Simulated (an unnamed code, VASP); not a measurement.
Zn2GeO3 in VASP and in the unnamed code

```
CELL_PARAMETERS angstrom
2.83680 0.00000 0.00000
0.00000 2.83680 0.00000
0.00000 0.00000 9.25148
ATOMIC_POSITIONS crystal
Zn 0.50000 0.50000 0.69990
Zn 0.50000 0.50000 0.30010
Ge 0.00000 0.00000 0.00000
O 0.00000 0.00000 0.78186
O 0.00000 0.00000 0.21814
O 0.50000 0.50000 0.50000
```

Change from the starting cell: species swapped into the Er2Mg3Ru type (P4/mmm, No. 123).

Alike in both runs: functional PBE; k mesh 6 × 6 × 2; occupations gaussian, width 0.1 eV; no spin polarisation.

The unnamed code relaxed the structure, and its values are those at the end. VASP's run is a single point on that final structure, the one shown.

|  | VASP | unnamed code |
| --- | --- | --- |
| version | VASP 6.6.1 | unnamed code |
| potentials or method | VASP PAW PBE potentials, release 64 (Zn, Ge_d, O) | scalar-relativistic, plane waves, PAW |
| plane-wave cutoff (eV) | 520 | 420 |
| valence electrons in the cell | 56 | 56 |

```csv
,VASP,unnamed code,unnamed code less VASP
gap on the k mesh at the Fermi level (eV),none,none,-
pressure (GPa),0.8,0.1,-0.69
rms of the force components (eV/Å),0.028,0.003,-0.0255
```

A gap of «none» marks a metal or a gap that the smearing closes. With one functional, cell and mesh, what is left measures potentials, basis and numerics.

The k mesh is coarse, so the values compare programs but aren't converged.

Time and hardware:

|  | VASP | unnamed code |
| --- | --- | --- |
| wall time | not given | 75 s |
| run on | 1 core | 1 thread |
| processor | Intel Xeon Platinum 8488C (Sapphire Rapids) | Intel Xeon Platinum 8488C (Sapphire Rapids) |
| launch command | `mpirun -np 1 vasp_std > vasp.out` | `dft run input.yaml --threads 1 --pin off --max-ram 2560MiB --backend cpu --events-out ev --progress --plain --runs-dir out` |

Each time is that of a single run on a host shared with other jobs, which can slow it. The unnamed code's time covers its whole relaxation, of 17 steps. The unnamed code was a development build. These times show the scale of the cost.
